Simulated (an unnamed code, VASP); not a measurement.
**One calculation of NiO2, two programs**

```xyz
12
Lattice="-5.5691 0.0000 0.0000 -2.7845 4.8229 0.0000 -2.7845 0.0000 -4.8789" Properties=species:S:1:pos:R:3 pbc="T T T"
Ni   -5.5691    0.0000   -2.2395
Ni   -6.9613    2.4115   -2.4395
Ni   -2.7845    0.0000   -2.4395
Ni   -4.1768    2.4115   -2.4395
O    -4.1768    0.8038   -1.5066
O    -5.5691    3.2153   -1.5066
O    -1.3923    0.8038   -1.5066
O    -2.7845    3.2153   -1.5066
O    -5.5691    1.6076   -3.3723
O    -6.9613    4.0191   -3.3723
O    -8.3536    1.6076   -3.3723
O    -9.7458    4.0191   -3.3723
```

Alike in both runs: task single point; functional PBEsol; k mesh 6 × 6 × 6; occupations gaussian, width 0.05 eV; no spin polarisation.

|  | VASP | unnamed code |
| --- | --- | --- |
| version | VASP 6.6.1 | unnamed code |
| potentials or method | VASP PAW PBE potentials, release 64 (Ni, O) | scalar-relativistic, plane waves, PAW |
| plane-wave cutoff (eV) | 600 | 420 |
| valence electrons in the cell | 88 | 120 |

```csv
,VASP,unnamed code,unnamed code less VASP
gap on the k mesh at the Fermi level (eV),0.87,0.89,+0.022
least direct gap on the mesh (eV),0.97,1.00,+0.031
pressure (GPa),1.7,1.2,-0.47
"traceless stress, the component that is largest in VASP (GPa)",-1.66,-1.35,+0.314
rms of the force components (eV/Å),1.097,1.091,-0.0056
```

VASP's potentials were made for PBE, not for PBEsol. Atom by atom the forces differ by 0.030 eV/Å (rms over components). VASP's potentials hold 88 valence electrons a cell and the unnamed code's 120, so a difference there can come from the potentials and not from the codes.

How long it took:

|  | VASP | unnamed code |
| --- | --- | --- |
| wall time | not given | 42 s |
| run on | 1 core | 1 thread |
| processor | Intel Xeon 8259CL | Intel Xeon 6975P-C (Granite Rapids) |
| launch command | `mpirun -np 1 vasp_std > vasp.out` | `dft run input.yaml --threads 1 --pin off --max-ram 2560MiB --backend cpu --events-out ev --progress --plain --runs-dir out` |

Each time is that of a single run on a shared host, so it is rough. A time includes anything else that the run computed. The unnamed code was a development build.
